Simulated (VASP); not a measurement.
A run of VASP 6.6.1:

Contents of POSCAR:

```
CdAu
1.0
    3.2122754848      0.0000000000      0.0000000000
    0.0000000000      3.2122754848      0.0000000000
    0.0000000000      0.0000000000      3.2122754848
Cd Au
1 1
Direct
    0.5000000000      0.5000000000      0.5000000000
    0.0000000000      0.0000000000      0.0000000000
```

File INCAR.step1:

```
  PREC = Accurate
  ENCUT = 700
  ISMEAR = 0
  SIGMA = 0.1
  LREAL = False
  LASPH = True
  NELM = 120
  NBANDS = 26
  GGA = PE
  ALGO = Normal
  EDIFF = 1E-5
  LWAVE = True
  LCHARG = False
  GGA_COMPAT = False
```

Contents of INCAR.step2:

```
  PREC = Accurate
  ENCUT = 700
  EDIFF = 1E-6
  ISMEAR = 0
  SIGMA = 0.1
  LREAL = False
  LASPH = True
  NELM = 120
  ALGO = Normal
  ISIF = 2
  LWAVE = False
  LCHARG = False
  METAGGA = R2SCAN
  LMIXTAU = True
  NBANDS = 26
  ISTART = 1
  GGA_COMPAT = False
```

Contents of KPOINTS:

```
regular mesh
0
Gamma
  12 12 12
```

Potentials or basis: VASP PAW PBE potentials, release 64 (Cd_sv_GW, Au_sv_GW).

Launch:

```console
$ cat potpaw_PBE.64/Cd_sv_GW/POTCAR potpaw_PBE.64/Au_sv_GW/POTCAR > POTCAR
$ cp INCAR.step1 INCAR
$ mpirun -np 1 vasp_std > vasp.out
$ cp INCAR.step2 INCAR
$ mpirun -np 1 vasp_std > vasp.out
```

Hardware: 1 thread of AMD EPYC 9R45 96-Core Processor (Zen 5) (shared host).

Q: How long does it take, and how much memory?

A: Run time: 2.9 min on 1 thread of AMD EPYC 9R45 96-Core Processor (Zen 5) (shared host), peak memory 0.25 GiB. Counts: k points 84.
